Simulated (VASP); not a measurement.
Set up this calculation in VASP 6.6.1, as the native input.

| Property | Result |
| --- | --- |
| Task | single point |
| Functional | PBE |
| Potentials or basis | VASP PAW PBE potentials, release 64 (Ca_sv) |
| Cutoff | 520 eV |
| k mesh | 8 × 8 × 8 |
| Occupations | gaussian, width 0.1 eV |
| Spin | no spin polarisation |
| Dipole correction | no |
| Further INCAR settings | ALGO = Fast; EDIFF = 1e-07; NBANDS = 39 |

The structure of Ca lies in POSCAR:

```
Ca
1.0
   -3.6461607026      3.6461607026      5.1282043329
    3.6461607026     -3.6461607026      5.1282043329
    3.6461607026      3.6461607026     -5.1282043329
Ca
6
Direct
    0.0000000000      0.0000000000      0.0000000000
    0.7500000000      0.2500000000      0.5000000000
    0.3750000000      0.6250000000      0.7500000000
    0.3750000000      0.1250000000      0.7500000000
    0.3750000000      0.6250000000      0.2500000000
    0.8750000000      0.6250000000      0.2500000000
```

One way to write it, as run:

INCAR

```
PREC = Accurate
ENCUT = 520
EDIFF = 1E-7
ISMEAR = 0
SIGMA = 0.1
LREAL = False
LASPH = True
NELM = 60
ALGO = Fast
ISIF = 2
LWAVE = False
LCHARG = True
GGA = PE
LELF = True
LVHAR = True
NBANDS = 39
```

KPOINTS

```
regular mesh
0
Gamma
  8 8 8
```

Potentials or basis: VASP PAW PBE potentials, release 64 (Ca_sv).

Launch:

```console
$ cat potpaw_PBE.64/Ca_sv/POTCAR > POTCAR
$ mpirun -np 1 vasp_std > vasp.out
```

Results of the run:

The pressure is -0.4 GPa and the band gap on the k mesh is zero (bands 30 and 31 overlap by 0.22 eV).

Wall time 18 min on 1 thread of Intel(R) Xeon(R) 6975P-C (Granite Rapids), on a shared host, peak memory 0.67 GiB.
